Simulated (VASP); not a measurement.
# Li7Mg8As8 (a cell with a defect) in VASP: further runs

The runs below take Li7Mg8As8 (a cell with a defect) through single point, molecular dynamics, with LDA.

All numbers are computed with VASP 6.6.1; they aren't measurements. Logs are shortened: lines on timing, memory, paths and dates and some standing lists are left out, and cuts for length are marked.

## 1. The cell of the first run

The cell holds a defect, 23 atoms: a = 8.793 Å, b = 8.793 Å, c = 8.793 Å, α = 60.00°, β = 60.00°, γ = 60.00°.

## 2. Single point, LDA

The input, INCAR:

```
ALGO = Normal ; EDIFF = 1E-6
ENCUT = 650 ; GGA = CA
GGA_COMPAT = F ; ISIF = 2
ISMEAR = -1 ; LASPH = T
LCHARG = F ; LREAL = F
LWAVE = F ; NBANDS = 56
NELECT = 78.0 ; NELM = 120
PREC = Accurate ; SIGMA = 0.05
```

The input, KPOINTS:

```
k-points
0
Gamma
  1 1 1
```

The input, POSCAR:

```
Li7Mg8As8
1.0
    0.0000000000      6.2177710000      6.2177710000
    6.2177710000      0.0000000000      6.2177710000
    6.2177710000      6.2177710000      0.0000000000
Li Mg As
7 8 8
Direct
    0.0187768253      0.0187768253     -0.0187768253
    0.0000000000      0.0000000000      0.5000023320
    0.0187768253      0.4812255067     -0.0187768253
    0.0187768253      0.4812255067      0.5187791574
    0.4812255067      0.0187768253     -0.0187768253
    0.4812255067      0.0187768253      0.5187791574
    0.4812255067      0.4812255067      0.5187791574
    0.2558633954      0.2558633954      0.2441389366
    0.2500011660      0.2500011660      0.7500034980
    0.2558714369      0.7441332272      0.2441308951
    0.2558633954      0.7441412686      0.7558657274
    0.7441332272      0.2558714369      0.2441308951
    0.7441412686      0.2558633954      0.7558657274
    0.7500034980      0.7500034980      0.2500011660
    0.7441332272      0.7441332272      0.7558737689
    0.1283418125      0.1283418125      0.1149768945
    0.1283418125      0.1283418125      0.6283441445
    0.1397767785      0.6200775165      0.1200751845
    0.1283418125      0.6149631435      0.6283441445
    0.6200775165      0.1397767785      0.1200751845
    0.6149631435      0.1283418125      0.6283441445
    0.6200614336      0.6200775165      0.1200751845
    0.6200694751      0.6200694751      0.6397871520
```

Potentials or basis: VASP PAW LDA potentials, release 64 (Li_sv, Mg, As).

Started as:

```
$ cat potpaw_LDA.64/Li_sv/POTCAR potpaw_LDA.64/Mg/POTCAR potpaw_LDA.64/As/POTCAR > POTCAR
$ mpirun -np 1 vasp_gam > vasp.out
```

OUTCAR:

```text
EDIFF = 1E-6
   ENCUT = 650
   GGA = CA
   ISIF = 2
   ISMEAR = -1
   LASPH = T
   LREAL = F
   NELECT = 78.0
   NELM = 120
   PREC = Accurate

 ion  position               nearest neighbor table
   1  0.019  0.019  0.981-  17 2.54  16 2.54   9 2.88  11 3.12  13 3.12  12 3.12  10 3.12
   2  0.000  0.000  0.500-
   3  0.019  0.481  0.981-  19 2.54  16 2.54   9 2.88  15 3.12  12 3.12   8 3.12  11 3.12
   4  0.019  0.481  0.519-  19 2.54  17 2.54   9 2.88  13 3.12  15 3.12   8 3.12  10 3.12
   5  0.481  0.019  0.981-  21 2.54  16 2.54   9 2.88  15 3.12  10 3.12   8 3.12  13 3.12
   6  0.481  0.019  0.519-  21 2.54  17 2.54   9 2.88  11 3.12  15 3.12   8 3.12  12 3.12
   7  0.481  0.481  0.519-  19 2.54  21 2.54   9 2.88  11 3.12  13 3.12  12 3.12  10 3.12
   8  0.256  0.256  0.244-  18 2.62  20 2.62  17 2.76  16 2.76   3 3.12   5 3.12   4 3.12   6 3.12

   9  0.250  0.250  0.750-  19 2.62  21 2.62  16 2.62  17 2.62   3 2.88   5 2.88   4 2.88   6 2.88
                             7 2.88   1 2.88
  10  0.256  0.744  0.244-  22 2.62  18 2.62  16 2.76  19 2.76   5 3.12   1 3.12   7 3.12   4 3.12

  11  0.256  0.744  0.756-  23 2.62  18 2.62  17 2.76  19 2.76   1 3.12   6 3.12   7 3.12   3 3.12

  12  0.744  0.256  0.244-  20 2.62  22 2.62  16 2.76  21 2.76   3 3.12   1 3.12   7 3.12   6 3.12
[... 6 lines left out ...]
  16  0.128  0.128  0.115-   1 2.54   3 2.54   5 2.54   9 2.62   8 2.76  10 2.76  12 2.76
  17  0.128  0.128  0.628-   1 2.54   4 2.54   6 2.54   9 2.62  11 2.76  13 2.76   8 2.76
  18  0.140  0.620  0.120-  10 2.62  11 2.62   8 2.62  14 2.80
  19  0.128  0.615  0.628-   4 2.54   3 2.54   7 2.54   9 2.62  15 2.76  10 2.76  11 2.76
  20  0.620  0.140  0.120-  12 2.62  13 2.62   8 2.62  14 2.80
  21  0.615  0.128  0.628-   6 2.54   5 2.54   7 2.54   9 2.62  15 2.76  12 2.76  13 2.76
  22  0.620  0.620  0.120-  10 2.62  15 2.62  12 2.62  14 2.80
  23  0.620  0.620  0.640-  11 2.62  13 2.62  15 2.62  14 2.80

  LATTYP: Found a face centered cubic cell.
 ALAT       =    12.4355420000

  Lattice vectors:

 A1 = (   0.0000000000,   6.2177710000,   6.2177710000)
 A2 = (   6.2177710000,   0.0000000000,   6.2177710000)
 A3 = (   6.2177710000,   6.2177710000,   0.0000000000)

Analysis of symmetry for initial positions (statically):
=====================================================================
 Subroutine PRICEL returns:
 Original cell was already a primitive cell.

 Routine SETGRP: Setting up the symmetry group for a
 face centered cubic supercell.

 Subroutine GETGRP returns: Found  1 space group operations
 (whereof  1 operations were pure point group operations)
 out of a pool of 48 trial point group operations.

The static configuration has the point symmetry C_1 .

Analysis of symmetry for dynamics (positions and initial velocities):
[... 138 lines left out ...]
   TEBEG  =    0.0;   TEEND  =   0.0 temperature during run
   PSTRESS=    0.0 pullay stress
   NELECT =      78.0000    total number of electrons
   NUPDOWN=      -1.0000    fix difference up-down
   EMIN   =  10.00;   EMAX   =-10.00  energy-range for DOS
   EFERMI =   0.00;   METHOD = LEGACY
   ISMEAR =    -1;   SIGMA  =   0.05  broadening in eV -4-tet -1-fermi 0-gaus
   EFERMI_NEDOS =   21; number of points for ismear=-14 and -15
   IALGO  =     38    algorithm
   IMIX   =      4    mixing-type and parameters
     AMIX     =   0.40;   BMIX     =  1.00
     AMIX_MAG =   1.60;   BMIX_MAG =  1.00
  volume/ion in A,a.u.               =      20.90       141.06
  Fermi-wavevector in a.u.,A,eV,Ry     =   0.892884  1.687306 10.847131  0.797242
  Thomas-Fermi vector in A             =   2.014890
   LORBIT       =      0    0 simple, 1 ext, 2 COOP (PROOUT), +10 PAW based schemes
   GGA     = CA    functional components
   LHFCALC =     F    Hartree Fock is set to
   AEXX    =    0.0000 exact exchange contribution
   IVDW    =     0    specifies the selected vdW correction
   LEPSILON=     F    determine dielectric tensor
   LRPA    =     F    only Hartree local field effects (RPA)
 non-spin polarized calculation
  energy-cutoff  :      650.00
  volume of cell :      480.77
 maximum number of plane-waves:      9075
 NGX is ok and might be reduce to    80
   NGX = 37   NGY = 37   NGZ = 37

 number of electron      77.9999983 magnetization

 Free energy of the ion-electron system (eV)
  ---------------------------------------------------
  ext. energy  EPLUGINS =         0.00000000
  ---------------------------------------------------
  free energy    TOTEN  =       -74.95082232 eV

  energy without entropy =      -74.94386753  energy(sigma->0) =      -74.94734492

 E-fermi :   2.9700     XC(G=0):  -8.6822

 val. band max:        2.6465833413   @ k =   0.0000   0.0000   0.0000
 cond. band min:       3.2937520863   @ k =   0.0000   0.0000   0.0000
 fundamental gap:      0.6471687450
 Fermi energy:         2.9699889084

 k-point     1 :       0.0000    0.0000    0.0000
  band No.  band energies     occupation
      1     -43.6154      2.00000
      2     -42.9189      2.00000
      3     -42.9185      2.00000
      4     -42.9185      2.00000
      5     -42.9185      2.00000
      6     -42.9183      2.00000
[... 43 lines left out ...]
     50       5.3246      0.00000
     51       5.8308      0.00000
 [bands above 51 left out]

------------------------ aborting loop because EDIFF is reached ----------------------------------------

  FORCE on cell =-STRESS in cart. coord.  units (eV):
  Direction    XX          YY          ZZ          XY          YZ          ZX
  --------------------------------------------------------------------------------------
  -------------------------------------------------------------------------------------
  Total        3.1759823      3.1757182      3.1754876     -0.0004480      0.0000577     -0.0002521
  in kB       10.5841134     10.5832334     10.5824650     -0.0014930      0.0001924     -0.0008402
  external PRESSURE =      10.5832706 kB  Pullay stress =       0.0000000 kB

 VOLUME and BASIS-vectors are now :
 -----------------------------------------------------------------------------
  energy-cutoff  :      650.00
  volume of cell :      480.77
      direct lattice vectors                 reciprocal lattice vectors
     0.000000000  6.217771000  6.217771000    -0.080414670  0.080414670  0.080414670
     6.217771000  0.000000000  6.217771000     0.080414670 -0.080414670  0.080414670
     6.217771000  6.217771000  0.000000000     0.080414670  0.080414670 -0.080414670

 POSITION                                       TOTAL-FORCE (eV/Angst)
 -----------------------------------------------------------------------------------
      6.21777      6.21777      0.23350         0.000076      0.000062     -0.682706
      3.10890      3.10890      0.00000        -0.000061     -0.000065     -0.000017
      9.09317      6.21777      3.10890         0.682645      0.000086      0.000034
      6.21780      3.34240      3.10890        -0.000052     -0.682696     -0.000051
      6.21777      9.09317      3.10890         0.000049      0.682699     -0.000036
      3.34240      6.21780      3.10890        -0.682731     -0.000063     -0.000045
[... 15 lines left out ...]
      4.60210      4.60200      7.71090         0.507105      0.507324      0.507392
      7.83350      7.83350      7.71090        -0.507211     -0.507035      0.507210
 -----------------------------------------------------------------------------------
    total drift:                               -0.000023      0.000060     -0.000007

  FREE ENERGIE OF THE ION-ELECTRON SYSTEM (eV)
  ---------------------------------------------------
  free  energy   TOTEN  =       -74.9508223156 eV

  energy  without entropy=      -74.9438675309  energy(sigma->0) =      -74.94734492
```

OSZICAR:

```text
N       E                     dE             d eps       ncg     rms          rms(c)
DAV:   1     0.613161414406E+03    0.61316E+03   -0.34841E+04   112   0.155E+03
DAV:   2     0.116988699138E+02   -0.60146E+03   -0.55950E+03   128   0.322E+02
DAV:   3    -0.714461914478E+02   -0.83145E+02   -0.81262E+02   160   0.954E+01
DAV:   4    -0.811753109790E+02   -0.97291E+01   -0.95755E+01   184   0.337E+01
DAV:   5    -0.827147532747E+02   -0.15394E+01   -0.15390E+01   168   0.917E+00    0.107E+01
DAV:   6    -0.761050940099E+02    0.66097E+01   -0.12710E+01   128   0.773E+00    0.554E+00
DAV:   7    -0.750045297836E+02    0.11006E+01   -0.39421E+00   120   0.413E+00    0.247E+00
DAV:   8    -0.749522720127E+02    0.52258E-01   -0.21647E-01   136   0.134E+00    0.344E-01
DAV:   9    -0.749503216026E+02    0.19504E-02   -0.12991E-02   152   0.331E-01    0.225E-01
DAV:  10    -0.749505972151E+02   -0.27561E-03   -0.17513E-03   152   0.111E-01    0.960E-02
DAV:  11    -0.749508038796E+02   -0.20666E-03   -0.31971E-04   152   0.553E-02    0.328E-02
DAV:  12    -0.749508204602E+02   -0.16581E-04   -0.55113E-05   144   0.205E-02    0.887E-03
DAV:  13    -0.749508219343E+02   -0.14740E-05   -0.11217E-05   120   0.826E-03    0.370E-03
DAV:  14    -0.749508223156E+02   -0.38130E-06   -0.32088E-06   120   0.497E-03
   1 F= -.74950822E+02 E0= -.74947345E+02  d E =-.695478E-02
```

It took 2.1 min on 1 thread of Intel Xeon 8481C, shared host; peak memory 0.66 GiB.

What came out:

```
Free energy   : -74.9508 eV
Largest force : 0.879 eV/Å
```

Forces on the atoms (eV/Å):
```
Li   0.000  0.000 -0.683
Li   0.000  0.000  0.000
Li   0.683  0.000  0.000
Li   0.000 -0.683  0.000
Li   0.000  0.683  0.000
Li  -0.683  0.000  0.000
Li   0.000  0.000  0.683
Mg   0.000  0.000  0.434
Mg   0.000  0.000  0.000
Mg  -0.433  0.000  0.000
Mg   0.000  0.434  0.000
Mg   0.000 -0.433  0.000
Mg   0.434  0.000  0.000
Mg   0.000  0.000  0.000
Mg   0.000  0.000 -0.433
As   0.233  0.233 -0.233
As  -0.233 -0.233 -0.233
As   0.507 -0.507 -0.507
As   0.233 -0.233  0.233
As  -0.507  0.507 -0.507
As  -0.233  0.233  0.233
As   0.507  0.507  0.507
As  -0.507 -0.507  0.507
```

Caveat: the k points lie up to 0.88 Å⁻¹ apart, too coarse for converged energies, forces and pressures; the cell carries a net charge on a neutralising background, which shifts energy and pressure; the cell is charged against a uniform background, so pressure and absolute levels hang on convention.

(Part 1 of 2 ends here.)
